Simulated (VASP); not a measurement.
Crystal: P.

```
CELL_PARAMETERS angstrom
1.65820 -5.24200 0.00000
1.65820 5.24200 0.00000
0.00000 0.00000 4.37930
ATOMIC_POSITIONS crystal
P 0.89838 0.10162 0.08068
P 0.60162 0.39838 0.58068
P 0.10162 0.89838 0.91932
P 0.39838 0.60162 0.41932
```

| Quantity | Value |
| --- | --- |
| Program | VASP 6.6.1 |
| Task | relaxation of cell and atoms |
| Functional | PBE |
| Dispersion | D3(BJ) |
| Potentials or basis | VASP PAW PBE potentials, release 64 (P) |
| Cutoff | 600 eV |
| k mesh | 8 × 8 × 6 |
| Occupations | fermi-dirac, width 0.02 eV |
| Spin | no spin polarisation |

At the start: pressure -1.4 GPa; volume 19.03 Å³/atom.

Task: How do energy, volume and symmetry change on relaxing?

Result: Over 20 steps the energy falls by 8.2 meV/atom and the volume is 17.63 Å³/atom (-7.4 %); space group Cmce (No. 64, to 0.1 Å) before and after.

Step by step:
| step | energy change (eV) | largest force (eV/Å) | pressure (GPa) | volume (Å³) |
| --- | --- | --- | --- | --- |
| 1 | 0.0000 | 0.0688 | -1.39 | 76.13 |
| 2 | -0.0076 | 0.2213 | 0.40 | 74.32 |
| 3 | -0.0079 | 0.1949 | 0.11 | 74.59 |
| 4 | -0.0145 | 0.1162 | 0.03 | 73.94 |
| 5 | -0.0199 | 0.1702 | -0.20 | 72.32 |
| 6 | -0.0234 | 0.1481 | -0.14 | 71.85 |
| 7 | -0.0290 | 0.1018 | 0.04 | 70.67 |
| 8 | -0.0248 | 0.1046 | 0.63 | 68.33 |
| 9 | -0.0301 | 0.0764 | 0.20 | 69.97 |
| 10 | -0.0318 | 0.0429 | 0.11 | 70.22 |
| 11 | -0.0326 | 0.0113 | -0.01 | 70.61 |
| 12 | -0.0326 | 0.0067 | 0.01 | 70.55 |
| 13 | -0.0326 | 0.0072 | 0.02 | 70.57 |
| 14 | -0.0326 | 0.0092 | 0.00 | 70.59 |
| 15 | -0.0326 | 0.0053 | -0.02 | 70.59 |
| 16 | -0.0326 | 0.0063 | -0.06 | 70.58 |
| 17 | -0.0326 | 0.0054 | -0.04 | 70.56 |
| 18 | -0.0326 | 0.0034 | 0.01 | 70.51 |
| 19 | -0.0326 | 0.0017 | 0.01 | 70.51 |
| 20 | -0.0326 | 0.0029 | 0.01 | 70.51 |

Final structure:
```yaml
crystal:
  lattice:
    - [1.65763, -5.08033, 0.00000]
    - [1.65763, 5.08033, 0.00000]
    - [0.00000, 0.00000, 4.18622]
  atoms:
    - { symbol: P, position: [0.89374, 0.10626, 0.07298] }
    - { symbol: P, position: [0.60626, 0.39374, 0.57298] }
    - { symbol: P, position: [0.10626, 0.89374, 0.92702] }
    - { symbol: P, position: [0.39374, 0.60626, 0.42702] }
```

Cost: the PBE+D3(BJ) cell relaxation behind this (4 atoms in its input) took 18 min (wall time) on one MPI rank of Intel Xeon Platinum 8259CL (Skylake/Cascade Lake). Launch command: `mpirun -np 1 vasp_std > vasp.out`. The host was shared with other jobs, which can slow a run.
